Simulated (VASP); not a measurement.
# GaN (P6_3mc) in VASP: single point with r2SCAN

Aim: the single point of GaN with r2SCAN.

All numbers are computed with VASP 6.6.1; they aren't measurements. Logs are shortened: lines on timing, memory, paths and dates and some standing lists are left out, and cuts for length are marked.

## (1) The cell of the first run

The structure is hexagonal, space group P6_3mc (No. 186). Conventional cell: a = 3.279 Å, b = 3.279 Å, c = 5.111 Å, α = 90.00°, β = 90.00°, γ = 120.00°. Within 2.6 Å of Ga (site symmetry 3m) lie 4 N at 1.96 to 1.98 Å. N (site symmetry 3m) has 4 Ga at 1.96 to 1.98 Å within 2.6 Å.

## (2) Single point, r2SCAN, non-collinear spin, zero start, spin-orbit coupling (epitaxial xy strain +3.0%)

File POSCAR:

```
GaN
1.0
    3.2786438574      0.0000000000      0.0000000000
   -1.6393219287      2.8393888705      0.0000000000
    0.0000000000      0.0000000000      5.1107055822
Ga N
2 2
Direct
    0.3333333333      0.6666666667     -0.0042250520
    0.6666666667      0.3333333333      0.4957749480
    0.3333333333      0.6666666667      0.3792250520
    0.6666666667      0.3333333333      0.8792250520
```

File INCAR.step1:

```
PREC = Accurate
ENCUT = 520
ISMEAR = 0
SIGMA = 0.01
LREAL = False
LASPH = True
NELM = 150
MAGMOM = 0 0 0 0 0 0 0 0 0 0 0 0
LSORBIT = True
GGA_COMPAT = False
NBANDS = 50
GGA = PE
ALGO = Normal
EDIFF = 1E-4
LWAVE = True
LCHARG = False
```

File INCAR.step2:

```
PREC = Accurate
ENCUT = 520
EDIFF = 1E-6
ISMEAR = 0
SIGMA = 0.01
LREAL = False
LASPH = True
NELM = 150
ALGO = Normal
ISIF = 2
LWAVE = False
LCHARG = False
MAGMOM = 0 0 0 0 0 0 0 0 0 0 0 0
LORBIT = 11
LSORBIT = True
GGA_COMPAT = False
LORBMOM = True
METAGGA = R2SCAN
LMIXTAU = True
NBANDS = 50
ISTART = 1
```

File KPOINTS:

```
regular mesh
0
Gamma
  12 12 6
```

Potentials or basis: VASP PAW PBE potentials, release 64 (Ga_d, N).

On the command line:

```console
cat potpaw_PBE.64/Ga_d/POTCAR potpaw_PBE.64/N/POTCAR > POTCAR
cp INCAR.step1 INCAR
mpirun -np 1 vasp_ncl > vasp.out
cp INCAR.step2 INCAR
mpirun -np 1 vasp_ncl > vasp.out
```

OUTCAR:

```text
PREC = Accurate
   ENCUT = 520
   EDIFF = 1E-6
   ISMEAR = 0
   LREAL = False
   LASPH = True
   NELM = 150
   ISIF = 2
   LORBIT = 11
   LSORBIT = True
   METAGGA = R2SCAN
   ISTART = 1

 ion  position               nearest neighbor table
   1  0.333  0.667  0.996-   3 1.96   4 1.98   4 1.98   4 1.98
   2  0.667  0.333  0.496-   4 1.96   3 1.98   3 1.98   3 1.98
   3  0.333  0.667  0.379-   1 1.96   2 1.98   2 1.98   2 1.98
   4  0.667  0.333  0.879-   2 1.96   1 1.98   1 1.98   1 1.98

  LATTYP: Found a hexagonal cell.
 ALAT       =     3.2786438574
 C/A-ratio  =     1.5587864387

  Lattice vectors:

 A1 = (   3.2786438574,   0.0000000000,   0.0000000000)
 A2 = (  -1.6393219287,   2.8393888705,   0.0000000000)
 A3 = (   0.0000000000,   0.0000000000,   5.1107055822)

Analysis of symmetry for initial positions (statically):
=====================================================================
 Subroutine PRICEL returns:
 Original cell was already a primitive cell.

 Routine SETGRP: Setting up the symmetry group for a
 hexagonal supercell.

 Subroutine GETGRP returns: Found 12 space group operations
 (whereof  6 operations were pure point group operations)
 out of a pool of 24 trial point group operations.

The static configuration has the point symmetry C_3v.
 The point group associated with its full space group is C_6v.

Analysis of symmetry for dynamics (positions and initial velocities):
=====================================================================
 Subroutine PRICEL returns:
 Original cell was already a primitive cell.

 Routine SETGRP: Setting up the symmetry group for a
 hexagonal supercell.

 Subroutine GETGRP returns: Found 12 space group operations
 (whereof  6 operations were pure point group operations)
 out of a pool of 24 trial point group operations.

The dynamic configuration has the point symmetry C_3v.
 The point group associated with its full space group is C_6v.

Analysis of structural, dynamic, and magnetic symmetry:
=====================================================================
 Subroutine PRICEL returns:
 Original cell was already a primitive cell.

 Routine SETGRP: Setting up the symmetry group for a
 hexagonal supercell.

 Subroutine GETGRP returns: Found 12 space group operations
 (whereof  6 operations were pure point group operations)
 out of a pool of 24 trial point group operations.

The overall configuration has the point symmetry C_3v.
 The point group associated with its full space group is C_6v.

 Subroutine INISYM returns: Found 12 space group operations
 (whereof  6 operations are pure point group operations),
 and found     1 'primitive' translations

----------------------------------------------------------------------------------------

                                     Primitive cell

  volume of cell :      47.5773

  direct lattice vectors                    reciprocal lattice vectors
     3.278643857  0.000000000  0.000000000     0.305004155  0.176094231  0.000000000
    -1.639321929  2.839388871  0.000000000     0.000000000  0.352188462  0.000000000
     0.000000000  0.000000000  5.110705582     0.000000000  0.000000000  0.195667699

  length of vectors
     3.278643857  3.278643857  5.110705582     0.352188462  0.352188462  0.195667699

  position of ions in fractional coordinates (direct lattice)
     0.333333333  0.666666667  0.995774948
     0.666666667  0.333333333  0.495774948
     0.333333333  0.666666667  0.379225052
     0.666666667  0.333333333  0.879225052

  ion indices of the primitive-cell ions
   primitive index   ion index
                 1           1
                 2           2
                 3           3
                 4           4

----------------------------------------------------------------------------------------

 KPOINTS: regular mesh

[... 114 lines left out ...]
  ext. energy  EPLUGINS =         0.00000000
  ---------------------------------------------------
  free energy    TOTEN  =       -43.73782521 eV

  energy without entropy =      -43.73782521  energy(sigma->0) =      -43.73782521

 E-fermi :   4.8073     XC(G=0): -12.3981

 val. band max:        4.7385242258   @ k =   0.0000   0.0000   0.0000
 cond. band min:       6.6892596793   @ k =   0.0000   0.0000   0.0000
 fundamental gap:      1.9507354535
 Fermi energy:         4.8072524714

 k-point     1 :       0.0000    0.0000    0.0000
  band No.  band energies     occupation
      1     -11.8073      1.00000
      2     -11.8073      1.00000
      3     -10.9270      1.00000
      4     -10.9270      1.00000
      5      -9.3750      1.00000
      6      -9.3750      1.00000
[... 1213 lines left out ...]
     47      15.4857      0.00000
     48      15.5426      0.00000

 [... further k-points ...]

 [bands above 48 left out]

------------------------ aborting loop because EDIFF is reached ----------------------------------------

  FORCE on cell =-STRESS in cart. coord.  units (eV):
  Direction    XX          YY          ZZ          XY          YZ          ZX
  --------------------------------------------------------------------------------------
  -------------------------------------------------------------------------------------
  Total       -3.3476140     -3.3476140      0.2624121      0.0000000      0.0000000      0.0000000
  in kB     -112.7316802   -112.7316802      8.8367899      0.0000000      0.0000000      0.0000000
  external PRESSURE =     -72.2088568 kB  Pullay stress =       0.0000000 kB

 VOLUME and BASIS-vectors are now :
 -----------------------------------------------------------------------------
  energy-cutoff  :      520.00
  volume of cell :       47.58
      direct lattice vectors                 reciprocal lattice vectors
     3.278643857  0.000000000  0.000000000     0.305004155  0.176094231  0.000000000
    -1.639321929  2.839388871  0.000000000     0.000000000  0.352188462  0.000000000
     0.000000000  0.000000000  5.110705582     0.000000000  0.000000000  0.195667699

 POSITION                                       TOTAL-FORCE (eV/Angst)
 -----------------------------------------------------------------------------------
     -0.00000      1.89293      5.08911        -0.000000      0.000000     -0.011673
      1.63932      0.94646      2.53376         0.000000     -0.000000     -0.011673
     -0.00000      1.89293      1.93811         0.000000     -0.000000      0.011673
      1.63932      0.94646      4.49346         0.000000      0.000000      0.011673
 -----------------------------------------------------------------------------------
    total drift:                               -0.000000      0.000000      0.008419

  FREE ENERGIE OF THE ION-ELECTRON SYSTEM (eV)
  ---------------------------------------------------
  free  energy   TOTEN  =       -43.7378252054 eV

  energy  without entropy=      -43.7378252054  energy(sigma->0) =      -43.73782521

 orbital moment (x)

 # of ion     p       d       tot
 ----------------------------------------
  1         0.000  -0.000  -0.000
  2        -0.000   0.000   0.000
  3         0.000   0.000   0.000
  4         0.000   0.000   0.000
 ----------------------------------------
            0.000   0.000   0.000

 orbital moment (y)

 # of ion     p       d       tot
 ----------------------------------------
  1        -0.000  -0.000  -0.000
  2        -0.000  -0.000  -0.000
  3         0.000   0.000   0.000
  4        -0.000   0.000  -0.000
 ----------------------------------------
           -0.000  -0.000  -0.000

 orbital moment (z)

 # of ion     p       d       tot
 ----------------------------------------
  1         0.000   0.000   0.000
  2         0.000   0.000   0.000
  3        -0.000   0.000  -0.000
  4        -0.000   0.000  -0.000
 ----------------------------------------
            0.000   0.000   0.000

 Spin-Orbit-Coupling matrix elements

 Ion:    1  E_soc:     -0.0099569
 l=   1
     0.0000000    -0.0008790    -0.0008722
    -0.0008790     0.0000000    -0.0008790
    -0.0008722    -0.0008790     0.0000000
 l=   2
     0.0000000    -0.0001553     0.0000000    -0.0001553    -0.0006314
    -0.0001553     0.0000000    -0.0004710    -0.0001536    -0.0001553
     0.0000000    -0.0004710     0.0000000    -0.0004710     0.0000000
    -0.0001553    -0.0001536    -0.0004710     0.0000000    -0.0001553
    -0.0006314    -0.0001553     0.0000000    -0.0001553     0.0000000
 l=   3
     0.0000000     0.0000000     0.0000000     0.0000000     0.0000000     0.0000000     0.0000000
     0.0000000     0.0000000     0.0000000     0.0000000     0.0000000     0.0000000     0.0000000
     0.0000000     0.0000000     0.0000000     0.0000000     0.0000000     0.0000000     0.0000000
     0.0000000     0.0000000     0.0000000     0.0000000     0.0000000     0.0000000     0.0000000
[... 49 lines left out ...]
 l=   2
     0.0000000     0.0000000     0.0000000     0.0000000     0.0000000
     0.0000000     0.0000000     0.0000000     0.0000000     0.0000000
     0.0000000     0.0000000     0.0000000     0.0000000     0.0000000
     0.0000000     0.0000000     0.0000000     0.0000000     0.0000000
     0.0000000     0.0000000     0.0000000     0.0000000     0.0000000
 l=   3
     0.0000000     0.0000000     0.0000000     0.0000000     0.0000000     0.0000000     0.0000000
     0.0000000     0.0000000     0.0000000     0.0000000     0.0000000     0.0000000     0.0000000
     0.0000000     0.0000000     0.0000000     0.0000000     0.0000000     0.0000000     0.0000000
     0.0000000     0.0000000     0.0000000     0.0000000     0.0000000     0.0000000     0.0000000
     0.0000000     0.0000000     0.0000000     0.0000000     0.0000000     0.0000000     0.0000000
     0.0000000     0.0000000     0.0000000     0.0000000     0.0000000     0.0000000     0.0000000
     0.0000000     0.0000000     0.0000000     0.0000000     0.0000000     0.0000000     0.0000000

 total charge

# of ion       s       p       d       tot
------------------------------------------
    1        0.746   0.826  10.167  11.738
    2        0.746   0.826  10.167  11.738
    3        1.233   2.513   0.000   3.745
    4        1.233   2.513   0.000   3.745
--------------------------------------------------
tot          3.956   6.677  20.333  30.967

 magnetization (x)

# of ion       s       p       d       tot
------------------------------------------
    1        0.000  -0.000  -0.000  -0.000
    2        0.000   0.000   0.000   0.000
    3       -0.000   0.000   0.000   0.000
    4        0.000  -0.000   0.000  -0.000
--------------------------------------------------
tot         -0.000  -0.000   0.000  -0.000

 magnetization (y)

# of ion       s       p       d       tot
------------------------------------------
    1        0.000   0.000   0.000   0.000
    2        0.000   0.000   0.000   0.000
    3        0.000   0.000   0.000   0.000
    4        0.000   0.000   0.000   0.000
--------------------------------------------------
tot          0.000   0.000   0.000   0.000

 magnetization (z)

# of ion       s       p       d       tot
------------------------------------------
    1       -0.000   0.000   0.000   0.000
    2       -0.000   0.000   0.000   0.000
    3       -0.000  -0.000   0.000  -0.000
    4        0.000  -0.000   0.000  -0.000
--------------------------------------------------
tot         -0.000  -0.000   0.000  -0.000
```

Run time: 68 min. Hardware: 1 thread of Oxide Virtual Turin-like, shared host; peak memory 0.5 GiB.

What came out:

```yaml
Free_energy: -43.7378 eV
Pressure: -7.2 GPa
Largest_force: 0.012 eV/Å
Net_moment: 0.00 μB per cell
Valence_electrons_inside_the_program's_atomic_spheres: Ga 11.74; N 3.75
```

Forces on the atoms (eV/Å):
```
Ga   0.000  0.000 -0.012
Ga   0.000  0.000 -0.012
N    0.000  0.000  0.012
N    0.000  0.000  0.012
```

Moments on the atoms (μB; x, y, z):
```
Ga  0.00 0.00 0.00
Ga  0.00 0.00 0.00
N   0.00 0.00 0.00
N   0.00 0.00 0.00
```

Caveat: the cell differs from its parent crystal (epitaxial xy strain +3.0%); the stress differs along the axes, from -11 to 1 GPa; the PAW data sets were made with another functional, which shifts forces and pressure a little.
